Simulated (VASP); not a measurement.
Input of a VASP 6.6.1 run:

Contents of INCAR:

```
PREC = Accurate
ENCUT = 400
EDIFF = 1E-6
ISMEAR = -1
SIGMA = 0.1
LREAL = F
LASPH = T
NELM = 120
ALGO = Normal
ISIF = 2
LWAVE = F
LCHARG = F
GGA = PE
NBANDS = 106
GGA_COMPAT = F
```

The input KPOINTS:

```
Automatic mesh
0
Gamma
  2 2 3
```

Contents of POSCAR:

```
As16Ru7
1.0
   10.8550040000      0.0000000000      0.0000000000
    0.0000000000      6.1829470000      0.0000000000
    0.0000000000      0.0000000000      5.9365640000
Ru As
7 16
Direct
    0.0018490090      0.0024004734      0.0025445696
    0.0018470744      0.0024451123      0.4960606843
    0.2498563796      0.5004435587      0.7492630417
    0.4978641187     -0.0015387484      0.0025004363
    0.7498439429      0.5004390301      0.2492726432
    0.4978527875     -0.0015167524      0.4960140243
    0.7498385077      0.5004589236      0.7492578198
    0.0937795140      0.3725902874      0.0263452057
    0.4058992516      0.6283377490      0.0263601976
    0.3342345153      0.1334805231      0.2492403013
    0.1655318598      0.8676045582      0.2492856137
    0.0937691041      0.3726629065      0.4720843572
    0.4059135308      0.6283295005      0.4721468513
    0.3339470902      0.1368363662      0.7492465339
    0.1657608786      0.8640708064      0.7492675898
    0.5833259942      0.3675438266      0.0009711005
    0.9163629051      0.6333282495      0.0009744694
    0.8355744503      0.1357364053      0.2492987526
    0.6641147253      0.8651047793      0.2492686005
    0.5833234147      0.3675328286      0.4975162400
    0.9163662215      0.6333880915      0.4975399911
    0.8365303228      0.1370112019      0.7492970681
    0.6631974525      0.8639315524      0.7492488921
```

Potentials or basis: VASP PAW PBE potentials, release 64 (Ru_pv, As).

Launch:

```sh
$ cat potpaw_PBE.64/Ru_pv/POTCAR potpaw_PBE.64/As/POTCAR > POTCAR
$ mpirun -np 1 vasp_std > vasp.out
```

(1) Predict the band gap on the k mesh.

(2) What does it give for the pressure?

## Answers

(1) zero (filled and empty bands touch).

(2) 2.9 GPa.

Caveat: the k points lie up to 0.51 Å⁻¹ apart.

Timing: the PBE single point behind this (23 atoms in its input) needed 12 min (wall time) on one MPI rank of virtual AMD Turin. The host was shared with other jobs, which can slow a run.
